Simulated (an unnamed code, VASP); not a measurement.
## One calculation of GaAs, two programs

```
Ga As
1.0
     0.04445    2.83508    2.83508
     2.83508    0.04445    2.83508
     2.83508    2.83508    0.04445
Ga As
1 1
Direct
  0.00102 0.00102 0.00102
  0.24898 0.24898 0.24898
```

Alike in both runs: functional LDA; k mesh 10 × 10 × 10; no spin polarisation.

The unnamed code relaxed the structure, and its values are those at the end. VASP's run is a single point on that final structure, the one shown.

|  | VASP | unnamed code |
| --- | --- | --- |
| version | VASP 6.6.1 | unnamed code |
| potentials or method | VASP PAW LDA potentials, release 64 (Ga_d, As) | scalar-relativistic, plane waves, PAW |
| plane-wave cutoff (eV) | 520 | 420 |
| occupations | gaussian, width 0.01 eV | fixed |
| valence electrons in the cell | 18 | 28 |

The unnamed code gave:

* gap on the k mesh at the Fermi level (eV): 0.32
* least direct gap on the mesh (eV): 0.32
* pressure (GPa): -0.9

Problem. What did VASP give for the same quantities?

Solution. gap on the k mesh at the Fermi level (eV): 0.37; least direct gap on the mesh (eV): 0.37; pressure (GPa): -0.5.

LDA's correlation is that of Perdew and Zunger in VASP and of Perdew and Wang (1992) in the unnamed code. VASP's potentials hold 18 valence electrons a cell and the unnamed code's 28, so a difference there can come from the potentials and not from the codes. The unnamed code's warnings: stress scf threshold loose.

Cost of the runs:

|  | unnamed code | VASP |
| --- | --- | --- |
| wall time | 9.3 s | not given |
| run on | 8 threads | 1 core |
| processor | Arm Neoverse N1 | Intel Xeon Platinum 8559C (Emerald Rapids) |
| launch command | `dft run input.yaml --threads 8 --pin off --max-ram 12288MiB --backend cpu --events-out ev --progress --plain --runs-dir out` | `mpirun -np 1 vasp_std > vasp.out` |

Each run was timed once on a shared host, so it is rough. The unnamed code's time covers its whole relaxation, of 4 steps. The unnamed code was a development build.
